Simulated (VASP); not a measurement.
In2WSe3: single point with PBE

In2WSe3:

```xyz
6
Lattice="-2.5561 2.5561 6.1853 2.5561 -2.5561 6.1853 2.5561 2.5561 -6.1853" Properties=species:S:1:pos:R:3 pbc="T T T"
In    0.0000    2.5561    3.0927
In    2.5561    0.0000    3.0927
W     0.0000    0.0000    0.0000
Se    0.0000    2.5561    0.0000
Se    2.5561    0.0000    0.0000
Se    0.0000    0.0000    6.1853
```

The cell was generated, and may not be a known phase.

| Property | Result |
| --- | --- |
| Program | VASP 6.6.1 |
| Task | single point |
| Functional | PBE |
| Potentials or basis | VASP PAW PBE potentials, release 64 (In_d, W_sv, Se) |
| Cutoff | 500 eV |
| k mesh | 3 × 3 × 3 |
| Occupations | gaussian, width 0.15 eV |
| Spin | no spin polarisation |

```json
{
 "Pressure": "0.4 GPa",
 "Band gap on the k mesh": "zero (bands 29 and 30 overlap by 0.52 eV)"
}
```

Stress tensor (GPa, compression positive):
```
0.14 0.00 0.00
0.00 0.14 0.00
0.00 0.00 0.79
```

Levels at points of the mesh, in eV from the Fermi level:
| k point | band 26 | band 27 | band 28 | band 29 | band 30 | band 31 | band 32 | band 33 |
| --- | --- | --- | --- | --- | --- | --- | --- | --- |
| (0.00, 0.00, 0.00) | -1.23 | -1.23 | -1.04 | 0.14 | 0.23 | 0.50 | 1.20 | 1.20 |

It took 110 s on 1 thread of Intel Xeon 8481C, on a shared host, peak memory 0.39 GiB.

Caveat: the k points lie up to 0.44 Å⁻¹ apart, too coarse for converged energies and pressures of a metal; spin-orbit coupling is left out, which moves the levels of the heavy elements.
